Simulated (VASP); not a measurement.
# As in VASP: further runs

As is run at these levels: LDA; tasks: single point.

All numbers are computed with VASP 6.6.1; they aren't measurements. Logs are shortened: lines on timing, memory, paths and dates and some standing lists are left out, and cuts for length are marked.

## Step 1: The cell of the first run

Symmetry: Pm-3m, No. 221, cubic system. Conventional cell: a = 2.704 Å, b = 2.704 Å, c = 2.704 Å, α = 90.00°, β = 90.00°, γ = 90.00°. As (site symmetry m-3m) has 6 As at 2.70 Å within 3.6 Å.

This isn't the form of As at room conditions, which is rhombohedral.

## Step 2: Single point, LDA

File INCAR:

```
PREC = Accurate ; ENCUT = 500
EDIFF = 1E-6 ; ISMEAR = -1
SIGMA = 0.05 ; LREAL = F
LASPH = T ; NELM = 120
ALGO = Normal ; ISIF = 2
LWAVE = F ; LCHARG = F
GGA = CA ; NBANDS = 8
GGA_COMPAT = F
```

File KPOINTS:

```
regular mesh
0
Gamma
  13 13 13
```

File POSCAR:

```
As
1.0
    2.7036817400      0.0000000000      0.0000000000
    0.0000000000      2.7036817400      0.0000000000
    0.0000000000      0.0000000000      2.7036817400
As
1
Direct
    0.5000000000      0.5000000000      0.5000000000
```

Potentials or basis: VASP PAW LDA potentials, release 64 (As).

Started as:

```
$ cat potpaw_LDA.64/As/POTCAR > POTCAR
$ mpirun -np 1 vasp_std > vasp.out
```

OUTCAR:

```text
PREC = Accurate
   ENCUT = 500
   EDIFF = 1E-6
   ISMEAR = -1
   LREAL = F
   LASPH = T
   NELM = 120
   ISIF = 2
   GGA = CA

 ion  position               nearest neighbor table
   1  0.500  0.500  0.500-

  LATTYP: Found a simple cubic cell.
 ALAT       =     2.7036817400

  Lattice vectors:

 A1 = (   2.7036817400,   0.0000000000,   0.0000000000)
 A2 = (   0.0000000000,   2.7036817400,   0.0000000000)
 A3 = (   0.0000000000,   0.0000000000,   2.7036817400)

Analysis of symmetry for initial positions (statically):
=====================================================================
 Subroutine PRICEL returns:
 Original cell was already a primitive cell.

 Routine SETGRP: Setting up the symmetry group for a
 simple cubic supercell.

 Subroutine GETGRP returns: Found 48 space group operations
 (whereof 48 operations were pure point group operations)
 out of a pool of 48 trial point group operations.

The static configuration has the point symmetry O_h .

Analysis of symmetry for dynamics (positions and initial velocities):
=====================================================================
 Subroutine PRICEL returns:
 Original cell was already a primitive cell.

 Routine SETGRP: Setting up the symmetry group for a
 simple cubic supercell.

 Subroutine GETGRP returns: Found 48 space group operations
 (whereof 48 operations were pure point group operations)
 out of a pool of 48 trial point group operations.

The dynamic configuration has the point symmetry O_h .

 Subroutine INISYM returns: Found 48 space group operations
 (whereof 48 operations are pure point group operations),
 and found     1 'primitive' translations

----------------------------------------------------------------------------------------

                                     Primitive cell

  volume of cell :      19.7636

  direct lattice vectors                    reciprocal lattice vectors
     2.703681740  0.000000000  0.000000000     0.369866018  0.000000000  0.000000000
     0.000000000  2.703681740  0.000000000     0.000000000  0.369866018  0.000000000
     0.000000000  0.000000000  2.703681740     0.000000000  0.000000000  0.369866018

  length of vectors
     2.703681740  2.703681740  2.703681740     0.369866018  0.369866018  0.369866018

  position of ions in fractional coordinates (direct lattice)
     0.500000000  0.500000000  0.500000000

  ion indices of the primitive-cell ions
   primitive index   ion index
                 1           1

----------------------------------------------------------------------------------------

 KPOINTS: regular mesh

Automatic generation of k-mesh.
 Grid dimensions read from file:
 generate k-points for:   13   13   13

 Generating k-lattice:

  Cartesian coordinates                     Fractional coordinates (reciprocal lattice)
     0.028451232  0.000000000  0.000000000     0.076923077  0.000000000  0.000000000
     0.000000000  0.028451232  0.000000000     0.000000000  0.076923077  0.000000000
     0.000000000  0.000000000  0.028451232     0.000000000  0.000000000  0.076923077

  Length of vectors
     0.028451232  0.028451232  0.028451232

  Shift w.r.t. Gamma in fractional coordinates (k-lattice)
     0.000000000  0.000000000  0.000000000

 Subroutine IBZKPT returns following result:
 ===========================================

 Found     84 irreducible k-points:

 Following reciprocal coordinates:
            Coordinates               Weight
  0.000000  0.000000  0.000000      1.000000
  0.076923  0.000000  0.000000      6.000000
  0.153846  0.000000  0.000000      6.000000
  0.230769  0.000000  0.000000      6.000000
  0.307692  0.000000  0.000000      6.000000
  0.384615  0.000000  0.000000      6.000000
[... 16 lines left out ...]
  0.307692  0.307692  0.000000     12.000000
  0.384615  0.307692  0.000000     24.000000
 [... further k-points ...]
   k-points           NKPTS =     84   k-points in BZ     NKDIM =     84   number of bands    NBANDS=      8
   number of dos      NEDOS =    301   number of ions     NIONS =      1
   total plane-waves  NPLWV =   8000
   dimension x,y,z NGX =    20 NGY =   20 NGZ =   20
   dimension x,y,z NGXF=    40 NGYF=   40 NGZF=   40
   ions per type =               1
   NGX,Y,Z   is equivalent  to a cutoff of  12.30, 12.30, 12.30 a.u.
   NGXF,Y,Z  is equivalent  to a cutoff of  24.60, 24.60, 24.60 a.u.
 SYSTEM =  unknown system
   PREC   = accura    normal or accurate (medium, high low for compatibility)
   ISTART =      0    job   : 0-new  1-cont  2-samecut
   ICHARG =      2    charge: 1-file 2-atom 10-const
   ISPIN  =      1    spin polarized calculation?
   LNONCOLLINEAR =      F non collinear calculations
   LSORBIT =      F    spin-orbit coupling
   LASPH  =      T    aspherical Exc in radial PAW
   ENCUT  =  500.0 eV  36.75 Ry    6.06 a.u.   4.93  4.93  4.93*2*pi/ulx,y,z
   NELM   =    120;   NELMIN=  2; NELMDL= -5     # of ELM steps
   EDIFF  = 0.1E-05   stopping-criterion for ELM
   LREAL  =      F    real-space projection
   EDIFFG = 0.1E-04   stopping-criterion for IOM
   NSW    =      0    number of steps for IOM
   IBRION =     -1    ionic relax: 0-MD 1-quasi-New 2-CG
   NFREE  =      0    steps in history (QN), initial steepest desc. (CG)
   ISIF   =      2    stress and relaxation
   ISYM   =      2    0-nonsym 1-usesym 2-fastsym
   POTIM  = 0.5000    time-step for ionic-motion
   TEBEG  =    0.0;   TEEND  =   0.0 temperature during run
   PSTRESS=    0.0 pullay stress
   NELECT =       5.0000    total number of electrons
   NUPDOWN=      -1.0000    fix difference up-down
   EMIN   =  10.00;   EMAX   =-10.00  energy-range for DOS
   EFERMI =   0.00;   METHOD = LEGACY
   ISMEAR =    -1;   SIGMA  =   0.05  broadening in eV -4-tet -1-fermi 0-gaus
   EFERMI_NEDOS =   21; number of points for ismear=-14 and -15
   IALGO  =     38    algorithm
   IMIX   =      4    mixing-type and parameters
     AMIX     =   0.40;   BMIX     =  1.00
     AMIX_MAG =   1.60;   BMIX_MAG =  1.00
  volume/ion in A,a.u.               =      19.76       133.37
  Fermi-wavevector in a.u.,A,eV,Ry     =   1.035403  1.956627 14.586243  1.072059
  Thomas-Fermi vector in A             =   2.169744
   LORBIT       =      0    0 simple, 1 ext, 2 COOP (PROOUT), +10 PAW based schemes
   GGA     = CA    functional components
   LHFCALC =     F    Hartree Fock is set to
   AEXX    =    0.0000 exact exchange contribution
   IVDW    =     0    specifies the selected vdW correction
   LEPSILON=     F    determine dielectric tensor
   LRPA    =     F    only Hartree local field effects (RPA)
 non-spin polarized calculation
  energy-cutoff  :      500.00
  volume of cell :       19.76
 maximum number of plane-waves:       517
 NGX is ok and might be reduce to    20

 number of electron       5.0000001 magnetization

 Free energy of the ion-electron system (eV)
  ---------------------------------------------------
  ext. energy  EPLUGINS =         0.00000000
  ---------------------------------------------------
  free energy    TOTEN  =        -5.33297473 eV

  energy without entropy =       -5.33085655  energy(sigma->0) =       -5.33191564

 E-fermi :   6.0283     XC(G=0): -10.5909

 val. band max:        5.9826429857   @ k =   0.3077   0.2308   0.1538
 cond. band min:       6.1030746635   @ k =   0.3077   0.2308   0.2308
 fundamental gap:      0.1204316779
 Fermi energy:         6.0283138456

 k-point     1 :       0.0000    0.0000    0.0000
  band No.  band energies     occupation
      1      -9.0447      2.00000
      2      10.0416      0.00000
      3      10.0416      0.00000
      4      10.0416      0.00000
      5      14.5242      0.00000
      6      14.5242      0.00000
      7      16.3561      0.00000
      8      30.8428      0.00000

 k-point     2 :       0.0769    0.0000    0.0000
  band No.  band energies     occupation
      1      -8.9359      2.00000
      2       8.6928      0.00000
      3      10.1371      0.00000
      4      10.1371      0.00000
      5      14.6220      0.00000
      6      15.4187      0.00000
      7      17.0974      0.00000
      8      29.1846      0.00000

 k-point     3 :       0.1538    0.0000    0.0000
  band No.  band energies     occupation
      1      -8.6128      2.00000
      2       6.3710      0.00211
      3      10.4157      0.00000
      4      10.4157      0.00000
      5      14.9113      0.00000
      6      16.0928      0.00000
      7      19.5695      0.00000
      8      26.9001      0.00000

 k-point     4 :       0.2308    0.0000    0.0000
  band No.  band energies     occupation
      1      -8.0880      2.00000
      2       4.0605      2.00000
      3      10.8505      0.00000
      4      10.8505      0.00000
      5      15.3778      0.00000
      6      16.6990      0.00000
      7      22.3822      0.00000
      8      24.7878      0.00000

 k-point     5 :       0.3077    0.0000    0.0000
  band No.  band energies     occupation
      1      -7.3943      2.00000
      2       1.9747      2.00000
      3      11.3849      0.00000
      4      11.3849      0.00000
      5      15.9857      0.00000
      6      17.4735      0.00000
      7      22.9775      0.00000
      8      22.9775      0.00000
[... 177 lines left out ...]
 k-point    22 :       0.4615    0.2308    0.0000
  band No.  band energies     occupation
      1      -5.0479      2.00000
      2       0.0655      2.00000
      3       6.7111      0.00000
      4      13.0374      0.00000
      5      13.1604      0.00000
      6      19.5031      0.00000
      7      21.6733      0.00000
      8      22.4057      0.00000

 k-point    23 :       0.3077    0.3077    0.0000
  band No.  band energies     occupation
      1      -5.7396      2.00000
      2       3.2385      2.00000
      3       3.7789      2.00000
      4      12.6986      0.00000
      5      13.6097      0.00000
      6      18.6418      0.00000
      7      24.0819      0.00000
      8      24.7392      0.00000

 k-point    24 :       0.3846    0.3077    0.0000
  band No.  band energies     occupation
      1      -4.9582      2.00000
      2       1.7635      2.00000
      3       4.1924      2.00000
      4      12.0825      0.00000
      5      13.2084      0.00000
      6      19.4869      0.00000
      7      23.0193      0.00000
      8      24.2911      0.00000

 [... further k-points ...]

------------------------ aborting loop because EDIFF is reached ----------------------------------------

  FORCE on cell =-STRESS in cart. coord.  units (eV):
  Direction    XX          YY          ZZ          XY          YZ          ZX
  --------------------------------------------------------------------------------------
  -------------------------------------------------------------------------------------
  Total       -0.3212501     -0.3212501     -0.3212501     -0.0000000     -0.0000000      0.0000000
  in kB      -26.0427704    -26.0427704    -26.0427704     -0.0000000     -0.0000000      0.0000000
  external PRESSURE =     -26.0427704 kB  Pullay stress =       0.0000000 kB

 VOLUME and BASIS-vectors are now :
 -----------------------------------------------------------------------------
  energy-cutoff  :      500.00
  volume of cell :       19.76
      direct lattice vectors                 reciprocal lattice vectors
     2.703681740  0.000000000  0.000000000     0.369866018  0.000000000  0.000000000
     0.000000000  2.703681740  0.000000000     0.000000000  0.369866018  0.000000000
     0.000000000  0.000000000  2.703681740     0.000000000  0.000000000  0.369866018

 POSITION                                       TOTAL-FORCE (eV/Angst)
 -----------------------------------------------------------------------------------
      1.35184      1.35184      1.35184         0.000000      0.000000      0.000000
 -----------------------------------------------------------------------------------
    total drift:                                0.000000      0.000000      0.000000

  FREE ENERGIE OF THE ION-ELECTRON SYSTEM (eV)
  ---------------------------------------------------
  free  energy   TOTEN  =        -5.3329747305 eV

  energy  without entropy=       -5.3308565485  energy(sigma->0) =       -5.33191564
```

It took 4.7 s on 1 thread of AMD EPYC 7R13 (Zen 3), shared host; peak memory 0.09 GiB.

Results:

```yaml
Free_energy: -5.3330 eV
Pressure: -2.6 GPa
Band_gap_on_the_k_mesh: zero (an odd number of electrons rules out a gap without spin polarisation)
```

Levels at points of the mesh, in eV from the Fermi level:
```csv
k point,band 1,band 2,band 3,band 4,band 5
"(0.00, 0.00, 0.00)",-15.07,4.01,4.01,4.01,8.50
```

Caveat: an odd number of electrons without spin polarisation forces a metal; a magnetic or distorted state may lie lower.

## Step 3: Single point, LDA

File INCAR:

```
SYSTEM = As
PREC = Accurate
ENCUT = 500
EDIFF = 1E-6
ISMEAR = -1
SIGMA = 0.05
LREAL = .False.
LASPH = .True.
NELM = 120
ALGO = Normal
ISIF = 2
LWAVE = .False.
LCHARG = .False.
NBANDS = 8
GGA_COMPAT = .False.
```

File KPOINTS:

```
Automatic mesh
0
Gamma
  13 13 13
  0 0 0
```

File POSCAR:

```
As
1.0
    2.6586203777      0.0000000000      0.0000000000
    0.0000000000      2.6586203777      0.0000000000
    0.0000000000      0.0000000000      2.7961086653
As
1
Direct
    0.5000000000      0.5000000000      0.5000000000
```

Potentials or basis: VASP PAW LDA potentials, release 64 (As).

Started as:

```
$ cat potpaw_LDA.64/As/POTCAR > POTCAR
$ mpirun -np 1 vasp_std > vasp.out
```

It took 9.9 s on 1 thread of AMD EPYC 7R13 (Zen 3), shared host; peak memory 0.1 GiB.

The run converged. Its results:

| Property | Result |
| --- | --- |
| Free energy | -5.3099 eV |
| Pressure | -2.2 GPa |
| Band gap on the k mesh | zero (an odd number of electrons rules out a gap without spin polarisation) |

Stress tensor (GPa, compression positive):
```
 0.82  0.00  0.00
 0.00  0.82  0.00
 0.00  0.00 -8.26
```

Levels at points of the mesh, in eV from the Fermi level:
```tsv
k point	band 1	band 2	band 3	band 4	band 5	band 6
(0.00, 0.00, 0.00)	-15.05	2.95	4.63	4.63	7.86	8.93
```

Caveat: the stress differs along the axes, from -8 to 1 GPa; an odd number of electrons without spin polarisation forces a metal; a magnetic or distorted state may lie lower.

## Step 4: Single point, LDA

File INCAR:

```
ALGO = Normal
EDIFF = 1E-6
ENCUT = 500
GGA_COMPAT = F
ISIF = 2
ISMEAR = -1
LASPH = T
LCHARG = F
LREAL = F
LWAVE = F
NBANDS = 8
NELM = 120
PREC = Accurate
SIGMA = 0.05
```

File KPOINTS:

```
k-points
0
Gamma
  13 13 13
```

File POSCAR:

```
As
1.0
    2.7487431023      0.0000000000      0.0000000000
    0.0000000000      2.7487431023      0.0000000000
    0.0000000000      0.0000000000      2.6157630379
As
1
Direct
    0.5000000000      0.5000000000      0.5000000000
```

Started as:

```
$ cat potpaw_LDA.64/As/POTCAR > POTCAR
$ mpirun -np 1 vasp_std > vasp.out
```

Wall time 9.9 s (1 thread of AMD EPYC 7R13 (Zen 3), shared host); peak memory 0.1 GiB.

The run converged. Its results:

- Free energy: -5.3077 eV
- Pressure: -2.1 GPa
- Band gap on the k mesh: zero (an odd number of electrons rules out a gap without spin polarisation)

Stress tensor (GPa, compression positive):
```
-5.92  0.00  0.00
 0.00 -5.92  0.00
 0.00  0.00  5.54
```

Levels at points of the mesh, in eV from the Fermi level:
```tsv
k point	band 1	band 2	band 3	band 4	band 5	band 6	band 7
(0.00, 0.00, 0.00)	-15.07	3.47	3.47	5.21	8.13	8.48	10.83
```

Caveat: the stress differs along the axes, from -6 to 6 GPa; an odd number of electrons without spin polarisation forces a metal; a magnetic or distorted state may lie lower.

## Step 5: Summary

| cell | gap on the mesh (eV) | pressure (GPa) |
| --- | --- | --- |
| a = 2.704 Å, 1 atom | none | -2.6 |
| a = 2.659, b = 2.659, c = 2.796 Å, 1 atom | none | -2.2 |
| a = 2.749, b = 2.749, c = 2.616 Å, 1 atom | none | -2.1 |

Alike in all rows: task single point; level LDA; potentials or basis VASP PAW LDA potentials, release 64 (As); no spin polarisation; k mesh 13 × 13 × 13; cutoff (eV) 500; smearing fermi-dirac 0.05 eV.

Caveats: an odd number of electrons without spin polarisation forces a metal; a magnetic or distorted state may lie lower; the stress differs along the axes, from -8 to 1 GPa (at least some runs); the stress differs along the axes, from -6 to 6 GPa (at least some runs).

Absolute energies hang on the potentials; compare differences alone.

The gap in the log of VASP goes by the Fermi energy; the results here count the filled bands.